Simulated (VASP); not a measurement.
A run of VASP 6.6.1:

INCAR

```
PREC = Accurate
ENCUT = 520
EDIFF = 1E-7
ISMEAR = 1
SIGMA = 0.01
LREAL = False
LASPH = True
NELM = 100
ALGO = Normal
ISIF = 2
LWAVE = False
LCHARG = True
GGA = PS
LELF = True
LVHAR = True
NBANDS = 24
```

KPOINTS

```
regular mesh
0
Gamma
  5 5 6
```

Contents of POSCAR:

```
YHg2
1.0
    4.7630350436      0.0000000000      0.0000000000
   -2.3815175218      4.1249121408      0.0000000000
    0.0000000000      0.0000000000      3.5300968171
Y Hg
1 2
Direct
    0.0003400000      0.9960400000      0.0090100000
    0.3336800000      0.6703700000      0.5007100000
    0.6629900000      0.3332600000      0.5036800000
```

Potentials or basis: VASP PAW PBE potentials, release 64 (Y_sv, Hg).

Command:

```sh
$ cat potpaw_PBE.64/Y_sv/POTCAR potpaw_PBE.64/Hg/POTCAR > POTCAR
$ mpirun -np 1 vasp_std > vasp.out
```

Hardware: 1 thread of AMD EPYC 7R13 Processor (Zen 3), on a shared host.

Problem. Estimate the wall time of this run.

Solution. It took 110 s on 1 thread of AMD EPYC 7R13 Processor (Zen 3), with other jobs on the host, peak memory 0.24 GiB. Counts: scf iterations 15, k points 76.
